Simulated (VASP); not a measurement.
Wanted: the native input for a VASP 6.6.1 run.

| Property | Result |
| --- | --- |
| Task | single point |
| Functional | PBE |
| Potentials or basis | VASP PAW PBE potentials, release 64 (Cu, H, Tb) |
| Cutoff | 600 eV |
| k mesh | 7 × 7 × 7 |
| Occupations | fermi-dirac, width 0.1 eV |
| Spin | collinear spin, ferrimagnetic start |
| Starting moments | [0.0, 0.6, 0.6, 0.6, -0.92] μB |
| Hubbard terms | Cu d U = 6.5 eV, Tb f U = 2.86 eV |
| Dipole correction | no |
| Further INCAR settings | ALGO = Normal; EDIFF = 1e-06; NBANDS = 28 |

The structure of TbCuH3 lies in POSCAR:

```
TbCuH3
1.0
    3.6482736700      0.0000000000      0.0000000000
    0.0000000000      3.6482736700      0.0000000000
    0.0000000000      0.0000000000      3.6482736700
Cu H Tb
1 3 1
Direct
    0.0000000000      0.0000000000      0.0000000000
    0.5000000000      0.0000000000      0.0000000000
    0.0000000000      0.5000000000      0.0000000000
    0.0000000000      0.0000000000      0.5000000000
    0.5000000000      0.5000000000      0.5000000000
```

These files were run (other wordings do the same):

INCAR

```
ALGO = Normal ; EDIFF = 1E-6
ENCUT = 600 ; GGA = PE
GGA_COMPAT = F ; ISIF = 2
ISMEAR = -1 ; ISPIN = 2
LASPH = T ; LCHARG = T
LDAU = T ; LDAUJ = 0 0 0
LDAUL = 2 -1 3 ; LDAUPRINT = 1
LDAUTYPE = 2 ; LDAUU = 6.5 0 2.86
LELF = T ; LMAXMIX = 6
LORBIT = 11 ; LREAL = F
LVHAR = T ; LWAVE = F
MAGMOM = 0 0.6 0.6 0.6 -0.92 ; NBANDS = 28
NELM = 200 ; PREC = Accurate
SIGMA = 0.1
```

KPOINTS

```
k-points
0
Gamma
  7 7 7
```

Potentials or basis: VASP PAW PBE potentials, release 64 (Cu, H, Tb).

Command:

```bash
$ cat potpaw_PBE.64/Cu/POTCAR potpaw_PBE.64/H/POTCAR potpaw_PBE.64/Tb/POTCAR > POTCAR
$ mpirun -np 1 vasp_std > vasp.out
```

Results of the run:

```json
{
  "Pressure": "-2.2 GPa",
  "Net moment": "-6.42 μB per cell",
  "Site moments": "Cu +0.00; H +0.01; Tb -5.97 μB",
  "Valence electrons inside the program's atomic spheres": "Cu 10.22; H 0.52; Tb 16.29"
}
```

Caveat: the magnetic or orbital state may not be the lowest.

It took 2.4 min on 1 thread of AMD EPYC (Zen 3) (shared host), peak memory 0.21 GiB.
